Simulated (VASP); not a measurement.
# RuC18 in VASP: notebook, part 2 of 2

VASP 6.6.1. Earlier steps stand in the parts before.

### Step 3. Single point, PBE

INCAR

```
PREC     = Accurate       # precision mode
ENCUT    = 520            # plane-wave cutoff, eV
EDIFF    = 1E-6           # SCF threshold, eV
ISMEAR   = 0              # smearing method
SIGMA    = 0.02           # smearing width, eV
LREAL    = Auto         
LASPH    = T              # aspherical terms in the spheres
NELM     = 100            # most SCF steps
ALGO     = Normal         # electronic algorithm
ISIF     = 2              # what is computed and relaxed
LWAVE    = F              # write WAVECAR
LCHARG   = F              # write CHGCAR
GGA      = PE             # functional
NBANDS   = 58             # bands
```

KPOINTS

```
regular mesh
0
Gamma
  2 2 1
```

POSCAR

```
RuC18
1.0
    7.3980000000      0.0000000000      0.0000000000
   -3.6990000000      6.4068560000      0.0000000000
    0.0000000000      0.0000000000     13.0000000000
C Ru
18 1
Direct
   -0.0015183247     -0.0062918536      0.0764716923
    0.2203206939      0.1046911309      0.0785708462
   -0.0024116350      0.3265433155      0.0825720000
    0.2209119637      0.4388196020      0.0820723077
   -0.0003864494      0.6639016079      0.0774682308
    0.2207456757      0.7726284156      0.0807993077
    0.3303209396     -0.0063364933      0.0818156154
    0.5543761160      0.1055951624      0.0830032308
    0.3306208669      0.3274663891      0.0798875385
    0.5520458042      0.4401678452      0.0766959231
    0.3313021713      0.6602450562      0.0801386923
    0.5532902258      0.7711262747      0.0783694615
    0.6651878998     -0.0074457737      0.0793012308
    0.8870974774      0.1034090668      0.0780424615
    0.6634565700      0.3285460138      0.0709917692
    0.8878057109      0.4403581101      0.0748975385
    0.6645979201      0.6614072487      0.0758603846
    0.8872916119      0.7725261813      0.0752668462
    0.7566831172      0.3168806978      0.2170061538
```

Potentials or basis: VASP PAW PBE potentials, release 64 (C, Ru_pv).

On the command line:

```
$ cat potpaw_PBE.64/C/POTCAR potpaw_PBE.64/Ru_pv/POTCAR > POTCAR
$ mpirun -np 1 vasp_std > vasp.out
```

OUTCAR:

```text
PREC = Accurate
   ENCUT = 520
   EDIFF = 1E-6
   ISMEAR = 0
   LREAL = Auto
   LASPH = T
   NELM = 100
   ISIF = 2
   GGA = PE

 ion  position               nearest neighbor table
   1  0.998  0.994  0.076-  14 1.42  18 1.42   2 1.42
   2  0.220  0.105  0.079-   7 1.42   1 1.42   9 1.43
   3  0.998  0.327  0.083-  14 1.43   4 1.43  16 1.44  19 2.47
   4  0.221  0.439  0.082-   9 1.42  11 1.42   3 1.43
   5  1.000  0.664  0.077-  18 1.42   6 1.42  16 1.43
   6  0.221  0.773  0.081-   7 1.42   5 1.42  11 1.43
   7  0.330  0.994  0.082-   6 1.42   2 1.42   8 1.44
   8  0.554  0.106  0.083-  13 1.44   7 1.44  15 1.44  19 2.32
   9  0.331  0.327  0.080-   4 1.42  10 1.42   2 1.43
  10  0.552  0.440  0.077-  17 1.42   9 1.42  15 1.43
  11  0.331  0.660  0.080-   4 1.42  12 1.42   6 1.43
  12  0.553  0.771  0.078-  17 1.42  13 1.42  11 1.42
  13  0.665  0.993  0.079-  12 1.42  14 1.42   8 1.44
  14  0.887  0.103  0.078-   1 1.42  13 1.42   3 1.43
  15  0.663  0.329  0.071-  10 1.43   8 1.44  16 1.44  19 2.04
  16  0.888  0.440  0.075-   5 1.43   3 1.44  15 1.44  19 2.07
  17  0.665  0.661  0.076-  12 1.42  10 1.42  18 1.43
  18  0.887  0.773  0.075-   5 1.42   1 1.42  17 1.43
  19  0.757  0.317  0.217-  15 2.04  16 2.07   8 2.32   3 2.47

  LATTYP: Found a hexagonal cell.
 ALAT       =     7.3980000000
 C/A-ratio  =     1.7572316842

  Lattice vectors:

 A1 = (   7.3980000000,   0.0000000000,   0.0000000000)
 A2 = (  -3.6990000000,   6.4068560000,   0.0000000000)
 A3 = (   0.0000000000,   0.0000000000,  13.0000000000)

Analysis of symmetry for initial positions (statically):
=====================================================================
 Subroutine PRICEL returns:
 Original cell was already a primitive cell.

[... 154 lines left out ...]
     AMIX_MAG =   1.60;   BMIX_MAG =  1.00
  volume/ion in A,a.u.               =      32.43       218.85
  Fermi-wavevector in a.u.,A,eV,Ry     =   0.849194  1.604743  9.811569  0.721130
  Thomas-Fermi vector in A             =   1.964976
   LORBIT       =      0    0 simple, 1 ext, 2 COOP (PROOUT), +10 PAW based schemes
   GGA     = PE    functional components
   LHFCALC =     F    Hartree Fock is set to
   AEXX    =    0.0000 exact exchange contribution
   IVDW    =     0    specifies the selected vdW correction
   LEPSILON=     F    determine dielectric tensor
   LRPA    =     F    only Hartree local field effects (RPA)
 non-spin polarized calculation
 Gauss-broadening in eV      SIGMA  =   0.02
  energy-cutoff  :      520.00
  volume of cell :      616.17
 maximum number of plane-waves:     16651
 NGX is ok and might be reduce to    56

 number of electron      85.9999999 magnetization

 Free energy of the ion-electron system (eV)
  ---------------------------------------------------
  ext. energy  EPLUGINS =         0.00000000
  ---------------------------------------------------
  free energy    TOTEN  =      -169.36391748 eV

  energy without entropy =     -169.35870924  energy(sigma->0) =     -169.36131336

 E-fermi :  -1.0922     XC(G=0):  -3.8003

 val. band max:       -1.0978148200   @ k =   0.5000   0.5000   0.0000
 cond. band min:      -1.0865025880   @ k =   0.0000   0.5000   0.0000
 fundamental gap:      0.0113122321
 Fermi energy:        -1.0921587040

 k-point     1 :       0.0000    0.0000    0.0000
  band No.  band energies     occupation
      1     -43.0226      2.00000
      2     -42.6986      2.00000
      3     -42.5708      2.00000
      4     -20.8889      2.00000
      5     -18.5224      2.00000
      6     -18.3438      2.00000
[... 221 lines left out ...]
     54       3.5808      0.00000
     55       3.7070      0.00000
 [bands above 55 left out]

------------------------ aborting loop because EDIFF is reached ----------------------------------------

  FORCE on cell =-STRESS in cart. coord.  units (eV):
  Direction    XX          YY          ZZ          XY          YZ          ZX
  --------------------------------------------------------------------------------------
  -------------------------------------------------------------------------------------
  Total        5.3491726      5.9566178     -0.2293064     -0.7529310     -1.4331277      0.9911689
  in kB       13.9089565     15.4884399     -0.5962441     -1.9577764     -3.7264287      2.5772443
  external PRESSURE =       9.6003841 kB  Pullay stress =       0.0000000 kB

 VOLUME and BASIS-vectors are now :
 -----------------------------------------------------------------------------
  energy-cutoff  :      520.00
  volume of cell :      616.17
      direct lattice vectors                 reciprocal lattice vectors
     7.398000000  0.000000000  0.000000000     0.135171668  0.078041398  0.000000000
    -3.699000000  6.406856000  0.000000000     0.000000000  0.156082796  0.000000000
     0.000000000  0.000000000 13.000000000     0.000000000  0.000000000  0.076923077

 POSITION                                       TOTAL-FORCE (eV/Angst)
 -----------------------------------------------------------------------------------
      3.71104      6.36655      0.99413        -0.018159      0.038406      0.012898
      1.24268      0.67074      1.02142        -0.022810      0.041768      0.019331
      6.17228      2.09212      1.07344        -0.049484      0.047077      0.101769
      0.01111      2.81145      1.06694        -0.032529      0.043819      0.036100
      4.93937      4.25352      1.00709        -0.016195      0.054890     -0.064356
     -1.22488      4.95012      1.05039        -0.028461      0.042340     -0.007591
[... 11 lines left out ...]
      3.70661      4.94946      0.97847        -0.026564      0.028186     -0.033448
      4.42580      2.03021      2.82108         0.552744     -0.796000     -0.076120
 -----------------------------------------------------------------------------------
    total drift:                                0.027998      0.008036     -0.012921

  FREE ENERGIE OF THE ION-ELECTRON SYSTEM (eV)
  ---------------------------------------------------
  free  energy   TOTEN  =      -169.3639174751 eV

  energy  without entropy=     -169.3587092401  energy(sigma->0) =     -169.36131336
```

OSZICAR:

```text
N       E                     dE             d eps       ncg     rms          rms(c)
DAV:   1     0.673944602684E+03    0.67394E+03   -0.37534E+04   528   0.118E+03
DAV:   2    -0.813326210348E+02   -0.75528E+03   -0.72237E+03   654   0.279E+02
DAV:   3    -0.183284459136E+03   -0.10195E+03   -0.10060E+03   552   0.103E+02
[... 20 lines left out ...]
DAV:  24    -0.169363911224E+03   -0.65248E-05   -0.11459E-06   336   0.201E-03    0.147E-03
DAV:  25    -0.169363914105E+03   -0.28811E-05   -0.48231E-07   320   0.153E-03    0.156E-03
DAV:  26    -0.169363915299E+03   -0.11934E-05   -0.10081E-07   336   0.824E-04    0.844E-04
DAV:  27    -0.169363917188E+03   -0.18891E-05   -0.15637E-07   318   0.713E-04    0.481E-04
DAV:  28    -0.169363917475E+03   -0.28734E-06   -0.27663E-08   320   0.401E-04
   1 F= -.16936392E+03 E0= -.16936131E+03  d E =-.520824E-02
```

It took 3.4 min on 1 thread of AMD EPYC 9R45 (Zen 5), shared host; peak memory 0.6 GiB.

Results:

```yaml
Free_energy: -169.3639 eV
Largest_force: 0.972 eV/Å
Band_gap_on_the_k_mesh: zero (bands 43 and 44 overlap by 0.17 eV)
```

Forces on the atoms (eV/Å):
```
C   -0.018  0.038  0.013
C   -0.023  0.042  0.019
C   -0.049  0.047  0.102
C   -0.033  0.044  0.036
C   -0.016  0.055 -0.064
C   -0.028  0.042 -0.008
C   -0.030  0.050  0.039
C   -0.037  0.058  0.094
C   -0.034  0.046 -0.024
C   -0.053  0.053 -0.105
C   -0.023  0.034  0.013
C   -0.020  0.029 -0.002
C   -0.017  0.040  0.066
C   -0.020  0.025  0.055
C   -0.058  0.067 -0.026
C   -0.036  0.075 -0.050
C   -0.030  0.021 -0.048
C   -0.027  0.028 -0.033
Ru   0.553 -0.796 -0.076
```

Levels at points of the mesh, in eV from the Fermi level:
```
           k point  band 39  band 40  band 41  band 42  band 43  band 44  band 45  band 46  band 47  band 48
(0.00, 0.00, 0.00)    -1.51    -1.15    -0.89    -0.66     0.17     0.46     0.70     0.85     1.13     3.37
(0.50, 0.00, 0.00)    -2.67    -0.84    -0.69    -0.54    -0.40     0.15     1.18     1.82     2.35     2.36
(0.00, 0.50, 0.00)    -2.70    -0.86    -0.71    -0.57    -0.22     0.01     1.19     1.67     2.33     2.49
(0.50, 0.50, 0.00)    -2.70    -0.93    -0.68    -0.56    -0.17    -0.01     1.19     1.65     2.34     2.46
```

Caveat: the k points lie up to 0.49 Å⁻¹ apart; there is no dipole correction, which matters where the two faces differ.
